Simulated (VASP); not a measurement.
# HfN (Fm-3m) in VASP: single point with PBE

Aim: the single point of HfN with PBE.

All numbers are computed with VASP 6.6.1; they aren't measurements. Logs are shortened: lines on timing, memory, paths and dates and some standing lists are left out, and cuts for length are marked.

### Step 1. The cell of the first run

It takes space group Fm-3m (No. 225, cubic). The conventional cell has a = 4.512 Å, b = 4.512 Å, c = 4.512 Å, α = 90.00°, β = 90.00°, γ = 90.00°. Hf (site symmetry m-3m) has 6 N at 2.26 Å within 3.0 Å. N (site symmetry m-3m) has 6 Hf at 2.26 Å within 3.0 Å.

### Step 2. Single point, PBE

File INCAR:

```
SYSTEM = HfN
PREC = Accurate
ENCUT = 600
EDIFF = 1E-6
ISMEAR = -1
SIGMA = 0.1
LREAL = .FALSE.
LASPH = .TRUE.
NELM = 120
ALGO = Normal
ISIF = 2
LWAVE = .FALSE.
LCHARG = .FALSE.
GGA = PE
NBANDS = 14
GGA_COMPAT = .FALSE.
```

File KPOINTS:

```
Automatic mesh
0
G
  10 10 10
  0 0 0
```

File POSCAR:

```
HfN
1.0
    0.0000000000      2.2560000000      2.2560000000
    2.2560000000      0.0000000000      2.2560000000
    2.2560000000      2.2560000000      0.0000000000
Hf N
1 1
Direct
    0.0000000000      0.0000000000      0.0000000000
    0.5000000000      0.5000000000      0.5000000000
```

Potentials or basis: VASP PAW PBE potentials, release 64 (Hf_pv, N).

Run with:

```
$ cat potpaw_PBE.64/Hf_pv/POTCAR potpaw_PBE.64/N/POTCAR > POTCAR
$ mpirun -np 1 vasp_std > vasp.out
```

OUTCAR:

```text
SYSTEM = HfN
   PREC = Accurate
   ENCUT = 600
   EDIFF = 1E-6
   ISMEAR = -1
   LREAL = .FALSE.
   LASPH = .TRUE.
   NELM = 120
   ISIF = 2
   GGA = PE

 ion  position               nearest neighbor table
   1  0.000  0.000  0.000-   2 2.26   2 2.26   2 2.26   2 2.26   2 2.26   2 2.26
   2  0.500  0.500  0.500-   1 2.26   1 2.26   1 2.26   1 2.26   1 2.26   1 2.26

  LATTYP: Found a face centered cubic cell.
 ALAT       =     4.5120000000

  Lattice vectors:

 A1 = (   0.0000000000,   2.2560000000,   2.2560000000)
 A2 = (   2.2560000000,   0.0000000000,   2.2560000000)
 A3 = (   2.2560000000,   2.2560000000,   0.0000000000)

Analysis of symmetry for initial positions (statically):
=====================================================================
 Subroutine PRICEL returns:
 Original cell was already a primitive cell.

 Routine SETGRP: Setting up the symmetry group for a
 face centered cubic supercell.

 Subroutine GETGRP returns: Found 48 space group operations
 (whereof 48 operations were pure point group operations)
 out of a pool of 48 trial point group operations.

The static configuration has the point symmetry O_h .

Analysis of symmetry for dynamics (positions and initial velocities):
=====================================================================
 Subroutine PRICEL returns:
 Original cell was already a primitive cell.

 Routine SETGRP: Setting up the symmetry group for a
 face centered cubic supercell.

 Subroutine GETGRP returns: Found 48 space group operations
 (whereof 48 operations were pure point group operations)
 out of a pool of 48 trial point group operations.

The dynamic configuration has the point symmetry O_h .

 Subroutine INISYM returns: Found 48 space group operations
 (whereof 48 operations are pure point group operations),
 and found     1 'primitive' translations

----------------------------------------------------------------------------------------

                                     Primitive cell

  volume of cell :      22.9640

  direct lattice vectors                    reciprocal lattice vectors
     0.000000000  2.256000000  2.256000000    -0.221631206  0.221631206  0.221631206
     2.256000000  0.000000000  2.256000000     0.221631206 -0.221631206  0.221631206
     2.256000000  2.256000000  0.000000000     0.221631206  0.221631206 -0.221631206

  length of vectors
     3.190465797  3.190465797  3.190465797     0.383876509  0.383876509  0.383876509

  position of ions in fractional coordinates (direct lattice)
     0.000000000  0.000000000  0.000000000
     0.500000000  0.500000000  0.500000000

  ion indices of the primitive-cell ions
   primitive index   ion index
                 1           1
                 2           2

----------------------------------------------------------------------------------------

 KPOINTS: Automatic mesh

Automatic generation of k-mesh.
 Grid dimensions read from file:
 generate k-points for:   10   10   10

 Generating k-lattice:

  Cartesian coordinates                     Fractional coordinates (reciprocal lattice)
    -0.022163121  0.022163121  0.022163121     0.100000000  0.000000000  0.000000000
     0.022163121 -0.022163121  0.022163121     0.000000000  0.100000000  0.000000000
     0.022163121  0.022163121 -0.022163121     0.000000000  0.000000000  0.100000000

  Length of vectors
     0.038387651  0.038387651  0.038387651

  Shift w.r.t. Gamma in fractional coordinates (k-lattice)
     0.000000000  0.000000000  0.000000000

 Subroutine IBZKPT returns following result:
 ===========================================

 Found     47 irreducible k-points:

 Following reciprocal coordinates:
            Coordinates               Weight
  0.000000  0.000000  0.000000      1.000000
  0.100000  0.000000  0.000000      8.000000
  0.200000  0.000000  0.000000      8.000000
  0.300000  0.000000  0.000000      8.000000
  0.400000  0.000000  0.000000      8.000000
  0.500000  0.000000  0.000000      4.000000
[... 16 lines left out ...]
  0.300000  0.300000  0.000000      6.000000
  0.400000  0.300000  0.000000     24.000000
 [... further k-points ...]
   k-points           NKPTS =     47   k-points in BZ     NKDIM =     47   number of bands    NBANDS=     14
   number of dos      NEDOS =    301   number of ions     NIONS =      2
   total plane-waves  NPLWV =  21952
   dimension x,y,z NGX =    28 NGY =   28 NGZ =   28
   dimension x,y,z NGXF=    56 NGYF=   56 NGZF=   56
   ions per type =               1   1
   NGX,Y,Z   is equivalent  to a cutoff of  14.59, 14.59, 14.59 a.u.
   NGXF,Y,Z  is equivalent  to a cutoff of  29.18, 29.18, 29.18 a.u.
 SYSTEM =  HfN
   PREC   = accura    normal or accurate (medium, high low for compatibility)
   ISTART =      0    job   : 0-new  1-cont  2-samecut
   ICHARG =      2    charge: 1-file 2-atom 10-const
   ISPIN  =      1    spin polarized calculation?
   LNONCOLLINEAR =      F non collinear calculations
   LSORBIT =      F    spin-orbit coupling
   LASPH  =      T    aspherical Exc in radial PAW
   ENCUT  =  600.0 eV  44.10 Ry    6.64 a.u.   6.37  6.37  6.37*2*pi/ulx,y,z
   NELM   =    120;   NELMIN=  2; NELMDL= -5     # of ELM steps
   EDIFF  = 0.1E-05   stopping-criterion for ELM
   LREAL  =      F    real-space projection
   EDIFFG = 0.1E-04   stopping-criterion for IOM
   NSW    =      0    number of steps for IOM
   IBRION =     -1    ionic relax: 0-MD 1-quasi-New 2-CG
   NFREE  =      0    steps in history (QN), initial steepest desc. (CG)
   ISIF   =      2    stress and relaxation
   ISYM   =      2    0-nonsym 1-usesym 2-fastsym
   POTIM  = 0.5000    time-step for ionic-motion
   TEBEG  =    0.0;   TEEND  =   0.0 temperature during run
   PSTRESS=    0.0 pullay stress
   NELECT =      15.0000    total number of electrons
   NUPDOWN=      -1.0000    fix difference up-down
   EMIN   =  10.00;   EMAX   =-10.00  energy-range for DOS
   EFERMI =   0.00;   METHOD = LEGACY
   ISMEAR =    -1;   SIGMA  =   0.10  broadening in eV -4-tet -1-fermi 0-gaus
   EFERMI_NEDOS =   21; number of points for ismear=-14 and -15
   IALGO  =     38    algorithm
   IMIX   =      4    mixing-type and parameters
     AMIX     =   0.40;   BMIX     =  1.00
     AMIX_MAG =   1.60;   BMIX_MAG =  1.00
  volume/ion in A,a.u.               =      11.48        77.48
  Fermi-wavevector in a.u.,A,eV,Ry     =   1.420440  2.684242 27.451783  2.017649
  Thomas-Fermi vector in A             =   2.541355
   LORBIT       =      0    0 simple, 1 ext, 2 COOP (PROOUT), +10 PAW based schemes
   GGA     = PE    functional components
   LHFCALC =     F    Hartree Fock is set to
   AEXX    =    0.0000 exact exchange contribution
   IVDW    =     0    specifies the selected vdW correction
   LEPSILON=     F    determine dielectric tensor
   LRPA    =     F    only Hartree local field effects (RPA)
 non-spin polarized calculation
  energy-cutoff  :      600.00
  volume of cell :       22.96
 maximum number of plane-waves:       785
 NGX is ok and might be reduce to    28

 number of electron      15.0000002 magnetization

 Free energy of the ion-electron system (eV)
  ---------------------------------------------------
  ext. energy  EPLUGINS =         0.00000000
  ---------------------------------------------------
  free energy    TOTEN  =       -21.75953137 eV

  energy without entropy =      -21.73672406  energy(sigma->0) =      -21.74812772

 E-fermi :   8.4639     XC(G=0): -12.7531

 val. band max:        8.4155650863   @ k =  -0.4000   0.3000   0.0000
 cond. band min:       8.4710301711   @ k =  -0.1000   0.1000   0.0000
 fundamental gap:      0.0554650847
 Fermi energy:         8.4638823021

 k-point     1 :       0.0000    0.0000    0.0000
  band No.  band energies     occupation
      1     -22.7106      2.00000
      2     -22.7106      2.00000
      3     -22.7106      2.00000
      4      -9.1172      2.00000
      5       5.3836      2.00000
      6       5.3836      2.00000
      7       5.3836      2.00000
      8       8.0741      1.96025
      9       8.0741      1.96025
     10       8.0741      1.96025
     11      10.2543      0.00000
     12      10.4019      0.00000
     13      10.4019      0.00000
     14      17.9961      0.00000

 k-point     2 :       0.1000    0.0000    0.0000
  band No.  band energies     occupation
      1     -22.8126      2.00000
      2     -22.7191      2.00000
      3     -22.7191      2.00000
      4      -8.8875      2.00000
      5       4.4627      2.00000
      6       4.8400      2.00000
      7       4.8400      2.00000
      8       8.2998      1.67524
      9       8.4011      1.30401
     10       8.4011      1.30401
     11      10.9555      0.00000
     12      11.1412      0.00000
     13      11.1412      0.00000
     14      18.7654      0.00000

 k-point     3 :       0.2000    0.0000    0.0000
  band No.  band energies     occupation
      1     -23.0692      2.00000
      2     -22.7412      2.00000
      3     -22.7412      2.00000
      4      -8.2705      2.00000
      5       2.7891      2.00000
      6       3.8449      2.00000
      7       3.8449      2.00000
      8       8.6844      0.19863
      9       9.2188      0.00105
     10       9.2188      0.00105
     11      12.4062      0.00000
     12      12.8128      0.00000
     13      12.8128      0.00000
     14      20.5938      0.00000
[... 324 lines left out ...]
 k-point    23 :       0.3000    0.3000    0.0000
  band No.  band energies     occupation
      1     -23.2833      2.00000
      2     -22.9160      2.00000
      3     -22.9160      2.00000
      4      -7.8264      2.00000
      5       1.5875      2.00000
      6       4.5407      2.00000
      7       4.5407      2.00000
      8       5.4982      2.00000
      9      11.6910      0.00000
     10      12.2036      0.00000
     11      12.5352      0.00000
     12      12.5352      0.00000
     13      17.4494      0.00000
     14      20.6473      0.00000

 k-point    24 :       0.4000    0.3000    0.0000
  band No.  band energies     occupation
      1     -23.3932      2.00000
      2     -22.9777      2.00000
      3     -22.9484      2.00000
      4      -7.7167      2.00000
      5       1.8042      2.00000
      6       3.7959      2.00000
      7       4.2805      2.00000
      8       5.9387      2.00000
      9      12.5282      0.00000
     10      13.0216      0.00000
     11      13.1931      0.00000
     12      13.2680      0.00000
     13      17.6141      0.00000
     14      19.8102      0.00000

 [... further k-points ...]

------------------------ aborting loop because EDIFF is reached ----------------------------------------

  FORCE on cell =-STRESS in cart. coord.  units (eV):
  Direction    XX          YY          ZZ          XY          YZ          ZX
  --------------------------------------------------------------------------------------
  -------------------------------------------------------------------------------------
  Total        0.5971233      0.5971233      0.5971233      0.0000000      0.0000000      0.0000000
  in kB       41.6607725     41.6607725     41.6607725      0.0000000      0.0000000      0.0000000
  external PRESSURE =      41.6607725 kB  Pullay stress =       0.0000000 kB

 VOLUME and BASIS-vectors are now :
 -----------------------------------------------------------------------------
  energy-cutoff  :      600.00
  volume of cell :       22.96
      direct lattice vectors                 reciprocal lattice vectors
     0.000000000  2.256000000  2.256000000    -0.221631206  0.221631206  0.221631206
     2.256000000  0.000000000  2.256000000     0.221631206 -0.221631206  0.221631206
     2.256000000  2.256000000  0.000000000     0.221631206  0.221631206 -0.221631206

 POSITION                                       TOTAL-FORCE (eV/Angst)
 -----------------------------------------------------------------------------------
      0.00000      0.00000      0.00000         0.000000     -0.000000      0.000000
      2.25600      2.25600      2.25600        -0.000000      0.000000     -0.000000
 -----------------------------------------------------------------------------------
    total drift:                                0.000000      0.000000      0.000000

  FREE ENERGIE OF THE ION-ELECTRON SYSTEM (eV)
  ---------------------------------------------------
  free  energy   TOTEN  =       -21.7595313668 eV

  energy  without entropy=      -21.7367240641  energy(sigma->0) =      -21.74812772
```

Wall time 20 s (1 thread of Intel Xeon Platinum 8259CL at 2.50GHz (Skylake/Cascade Lake), shared host); peak memory 0.17 GiB.

Results:

* Free energy: -21.7595 eV
* Pressure: 4.2 GPa
* Band gap on the k mesh: zero (an odd number of electrons rules out a gap without spin polarisation)

Caveat: the cell stands under pressure; spin-orbit coupling is left out, which moves the levels of the heavy elements; an odd number of electrons without spin polarisation forces a metal; a magnetic or distorted state may lie lower.

The gap in the log of VASP goes by the Fermi energy; the results here count the filled bands.